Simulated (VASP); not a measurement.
# Ge (Fddd) in VASP: single point with PBE

Aim: the single point of Ge with PBE.

Everything below comes from runs of VASP 6.6.1. Logs are shortened: lines on timing, memory, paths and dates and some standing lists are left out, and cuts for length are marked.

### 1 The cell of the first run

Symmetry: Fddd, No. 70, orthorhombic system. Conventional cell: a = 5.629 Å, b = 5.658 Å, c = 5.686 Å, α = 90.00°, β = 90.00°, γ = 90.00°. Within 3.2 Å of Ge (site symmetry 222) lie 4 Ge at 2.45 Å.

### 2 Single point, PBE (strain +0.0050 x Voigt [1, -1, 0, 0, 0, 0])

Input file INCAR:

```
SYSTEM = Ge
ALGO = Normal
EDIFF = 1E-6
ENCUT = 520
GGA = PE
ISIF = 2
ISMEAR = 0
LASPH = .True.
LCHARG = .False.
LREAL = .False.
LWAVE = .False.
NBANDS = 21
NELM = 60
PREC = Accurate
SIGMA = 0.15
```

Input file KPOINTS:

```
k-points
0
Gamma
  14 14 14
  0 0 0
```

Input file POSCAR:

```
Ge
1.0
    0.0000000000      2.8146261500      2.8287700000
    2.8429138500      0.0000000000      2.8287700000
    2.8429138500      2.8146261500      0.0000000000
Ge
2
Direct
    0.5000000000      0.5000000000      0.5000000000
    0.7500000000      0.7500000000      0.7500000000
```

Potentials or basis: VASP PAW PBE potentials, release 64 (Ge_d).

The run is started by

```console
> cat potpaw_PBE.64/Ge_d/POTCAR > POTCAR
> mpirun -np 1 vasp_std > vasp.out
```

OUTCAR:

```text
SYSTEM = Ge
   EDIFF = 1E-6
   ENCUT = 520
   GGA = PE
   ISIF = 2
   ISMEAR = 0
   LASPH = .True.
   LREAL = .False.
   NELM = 60
   PREC = Accurate

 ion  position               nearest neighbor table
   1  0.500  0.500  0.500-   2 2.45   2 2.45   2 2.45   2 2.45
   2  0.750  0.750  0.750-   1 2.45   1 2.45   1 2.45   1 2.45

  LATTYP: Found a face centered orthorhombic cell.
 ALAT       =     5.6292523000
 B/A-ratio  =     1.0050251256
 C/A-ratio  =     1.0100502513

  Lattice vectors:

 A1 = (  -2.8429138500,   0.0000000000,  -2.8287700000)
 A2 = (  -2.8429138500,   2.8146261500,   0.0000000000)
 A3 = (   0.0000000000,   2.8146261500,  -2.8287700000)

Analysis of symmetry for initial positions (statically):
=====================================================================
 Subroutine PRICEL returns:
 Original cell was already a primitive cell.

 Routine SETGRP: Setting up the symmetry group for a
 face centered orthorhombic supercell.

 Subroutine GETGRP returns: Found  8 space group operations
 (whereof  4 operations were pure point group operations)
 out of a pool of  8 trial point group operations.

The static configuration has the point symmetry D_2 .
 The point group associated with its full space group is D_2h.

Analysis of symmetry for dynamics (positions and initial velocities):
=====================================================================
 Subroutine PRICEL returns:
 Original cell was already a primitive cell.

 Routine SETGRP: Setting up the symmetry group for a
 face centered orthorhombic supercell.

 Subroutine GETGRP returns: Found  8 space group operations
 (whereof  4 operations were pure point group operations)
 out of a pool of  8 trial point group operations.

The dynamic configuration has the point symmetry D_2 .
 The point group associated with its full space group is D_2h.

 Subroutine INISYM returns: Found  8 space group operations
 (whereof  4 operations are pure point group operations),
 and found     1 'primitive' translations

----------------------------------------------------------------------------------------

                                     Primitive cell

  volume of cell :      45.2702

  direct lattice vectors                    reciprocal lattice vectors
     0.000000000  2.814626150  2.828770000    -0.175875889  0.177643486  0.176755268
     2.842913850  0.000000000  2.828770000     0.175875889 -0.177643486  0.176755268
     2.842913850  2.814626150  0.000000000     0.175875889  0.177643486 -0.176755268

[... 82 lines left out ...]
   NELM   =     60;   NELMIN=  2; NELMDL= -5     # of ELM steps
   EDIFF  = 0.1E-05   stopping-criterion for ELM
   LREAL  =      F    real-space projection
   EDIFFG = 0.1E-04   stopping-criterion for IOM
   NSW    =      0    number of steps for IOM
   IBRION =     -1    ionic relax: 0-MD 1-quasi-New 2-CG
   NFREE  =      0    steps in history (QN), initial steepest desc. (CG)
   ISIF   =      2    stress and relaxation
   ISYM   =      2    0-nonsym 1-usesym 2-fastsym
   POTIM  = 0.5000    time-step for ionic-motion
   TEBEG  =    0.0;   TEEND  =   0.0 temperature during run
   PSTRESS=    0.0 pullay stress
   NELECT =      28.0000    total number of electrons
   NUPDOWN=      -1.0000    fix difference up-down
   EMIN   =  10.00;   EMAX   =-10.00  energy-range for DOS
   EFERMI =   0.00;   METHOD = LEGACY
   ISMEAR =     0;   SIGMA  =   0.15  broadening in eV -4-tet -1-fermi 0-gaus
   EFERMI_NEDOS =   21; number of points for ismear=-14 and -15
   IALGO  =     38    algorithm
   IMIX   =      4    mixing-type and parameters
     AMIX     =   0.40;   BMIX     =  1.00
     AMIX_MAG =   1.60;   BMIX_MAG =  1.00
  volume/ion in A,a.u.               =      22.64       152.75
  Fermi-wavevector in a.u.,A,eV,Ry     =   1.394837  2.635860 26.471094  1.945571
  Thomas-Fermi vector in A             =   2.518347
   LORBIT       =      0    0 simple, 1 ext, 2 COOP (PROOUT), +10 PAW based schemes
   GGA     = PE    functional components
   LHFCALC =     F    Hartree Fock is set to
   AEXX    =    0.0000 exact exchange contribution
   IVDW    =     0    specifies the selected vdW correction
   LEPSILON=     F    determine dielectric tensor
   LRPA    =     F    only Hartree local field effects (RPA)
 non-spin polarized calculation
 Gauss-broadening in eV      SIGMA  =   0.15
  energy-cutoff  :      520.00
  volume of cell :       45.27
 maximum number of plane-waves:      1243
 NGX is ok and might be reduce to    30

 number of electron      28.0000023 magnetization

 Free energy of the ion-electron system (eV)
  ---------------------------------------------------
  ext. energy  EPLUGINS =         0.00000000
  ---------------------------------------------------
  free energy    TOTEN  =        -9.00911268 eV

  energy without entropy =       -9.00867904  energy(sigma->0) =       -9.00889586

 E-fermi :   5.0642     XC(G=0):  -9.9260

 val. band max:        5.0319087847   @ k =   0.0000   0.0000   0.0000
 cond. band min:       5.1772017303   @ k =   0.5000   0.0000   0.0000
 fundamental gap:      0.1452929456
 Fermi energy:         5.0642130301

 k-point     1 :       0.0000    0.0000    0.0000
  band No.  band energies     occupation
      1     -19.8231      2.00000
      2     -19.8219      2.00000
      3     -19.8207      2.00000
      4     -19.7861      2.00000
      5     -19.7853      2.00000
      6     -19.5772      2.00000
[... 565 lines left out ...]
     20      14.3224      0.00000
     21      14.7939      0.00000

 [... further k-points ...]

------------------------ aborting loop because EDIFF is reached ----------------------------------------

  FORCE on cell =-STRESS in cart. coord.  units (eV):
  Direction    XX          YY          ZZ          XY          YZ          ZX
  --------------------------------------------------------------------------------------
  -------------------------------------------------------------------------------------
  Total        0.9125721      1.1113266      1.0143234      0.0000000      0.0000000      0.0000000
  in kB       32.2972613     39.3314763     35.8983907      0.0000000      0.0000000      0.0000000
  external PRESSURE =      35.8423761 kB  Pullay stress =       0.0000000 kB

 VOLUME and BASIS-vectors are now :
 -----------------------------------------------------------------------------
  energy-cutoff  :      520.00
  volume of cell :       45.27
      direct lattice vectors                 reciprocal lattice vectors
     0.000000000  2.814626150  2.828770000    -0.175875889  0.177643486  0.176755268
     2.842913850  0.000000000  2.828770000     0.175875889 -0.177643486  0.176755268
     2.842913850  2.814626150  0.000000000     0.175875889  0.177643486 -0.176755268

 POSITION                                       TOTAL-FORCE (eV/Angst)
 -----------------------------------------------------------------------------------
      2.84291      2.81463      2.82877        -0.000000     -0.000000     -0.000000
      4.26437      4.22194      4.24315         0.000000      0.000000      0.000000
 -----------------------------------------------------------------------------------
    total drift:                                0.000000     -0.000000     -0.000000

  FREE ENERGIE OF THE ION-ELECTRON SYSTEM (eV)
  ---------------------------------------------------
  free  energy   TOTEN  =        -9.0091126785 eV

  energy  without entropy=       -9.0086790380  energy(sigma->0) =       -9.00889586
```

stdout:

```text
POSCAR found type information on POSCAR Ge
 POSCAR found :  1 types and       2 ions
 scaLAPACK will be used
 LDA part: xc-table for (Slater+PW92), standard interpolation
 POSCAR, INCAR and KPOINTS ok, starting setup
 FFT: planning ... GRIDC
 FFT: planning ... GRID_SOFT
 FFT: planning ... GRID
 WAVECAR not read
 entering main loop
```

Run time: 3 min. Hardware: 1 thread of Intel Xeon Platinum 8488C (Sapphire Rapids), shared host; peak memory 0.41 GiB.

Results:

* Free energy: -9.0091 eV
* Pressure: 3.6 GPa
* Band gap on the k mesh: zero (filled and empty bands touch)

Levels at points of the mesh, in eV from the Fermi level:
| k point | band 10 | band 11 | band 12 | band 13 | band 14 | band 15 | band 16 | band 17 | band 18 | band 19 |
| --- | --- | --- | --- | --- | --- | --- | --- | --- | --- | --- |
| (0.00, 0.00, 0.00) | -24.62 | -12.84 | -0.11 | -0.07 | -0.04 | -0.03 | 2.46 | 2.48 | 2.51 | 6.36 |
| (0.50, 0.00, 0.00) | -24.60 | -10.75 | -7.67 | -1.51 | -1.44 | 0.11 | 3.65 | 3.71 | 7.06 | 10.49 |
| (0.50, 0.50, 0.00) | -24.58 | -8.96 | -8.96 | -3.14 | -3.14 | 0.68 | 0.68 | 9.44 | 9.44 | 11.53 |
| (0.50, 0.00, 0.50) | -24.59 | -8.93 | -8.93 | -3.18 | -3.18 | 0.64 | 0.64 | 9.45 | 9.45 | 11.56 |
| (0.00, 0.50, 0.50) | -24.58 | -8.98 | -8.98 | -3.11 | -3.11 | 0.72 | 0.72 | 9.44 | 9.44 | 11.52 |

Caveat: the cell differs from its parent crystal (strain +0.0050 x Voigt [1, -1, 0, 0, 0, 0]); the cell stands under pressure; semilocal functionals underestimate gaps, and a narrow one can read as zero.

The gap in the log of VASP goes by the Fermi energy; the results here count the filled bands.